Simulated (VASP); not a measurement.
Write the native input for VASP 6.6.1 that does the following.

```
Task                   : single point
Functional             : LDA
Potentials or basis    : VASP PAW LDA potentials, release 64 (Ti_sv)
Cutoff                 : 550 eV
k mesh                 : 15 × 15 × 4
Occupations            : gaussian, width 0.15 eV
Spin                   : no spin polarisation
Dipole correction      : no
Second try             : not_converged
Further INCAR settings : ALGO = All; EDIFF = 1e-06; NBANDS = 45
```

The structure of Ti lies in POSCAR:

```
Ti
1.0
   -2.0005340469     -2.0005340469      0.0000000000
    2.0005340469     -2.0005340469      0.0000000000
   -0.3334223411     -0.3334223411     13.0032042811
Ti
6
Direct
   -0.1410259729      0.0000000000      0.8461558372
    0.4871817881      0.5000000000      0.0769092716
   -0.0384597641      0.0000000000      0.2307585847
    0.4358986837      0.5000000000      0.3846078978
   -0.0897428685      0.0000000000      0.5384572109
    0.3846155793      0.5000000000      0.6923065241
```

This cell differs from its parent crystal: the part above a cut slid along it.

These files were run (other wordings do the same):

INCAR

```
PREC = Accurate
ENCUT = 550
EDIFF = 1E-6
ISMEAR = 0
SIGMA = 0.15
LREAL = F
LASPH = T
NELM = 300
ALGO = All
ISIF = 2
LWAVE = F
LCHARG = F
GGA = CA
NBANDS = 45
GGA_COMPAT = F
ISEARCH = 1
KPAR = 4
```

KPOINTS

```
regular mesh
0
Gamma
  15 15 4
```

Potentials or basis: VASP PAW LDA potentials, release 64 (Ti_sv).

Run with:

```console
$ cat potpaw_LDA.64/Ti_sv/POTCAR > POTCAR
$ mpirun -np 4 vasp_std > vasp.out
```

It gave:

```
Pressure               : -5.1 GPa
Largest force          : 0.424 eV/Å
Band gap on the k mesh : zero (bands 36 and 37 overlap by 0.70 eV)
```

Caveat: the cell differs from its parent crystal (the part above a cut slid along it); the cell stands under tension.

It took 13 min on 4 MPI ranks on AMD EPYC 9R45 96-Core Processor (Zen 5), with other jobs on the host, peak memory 1.9 GiB a rank.
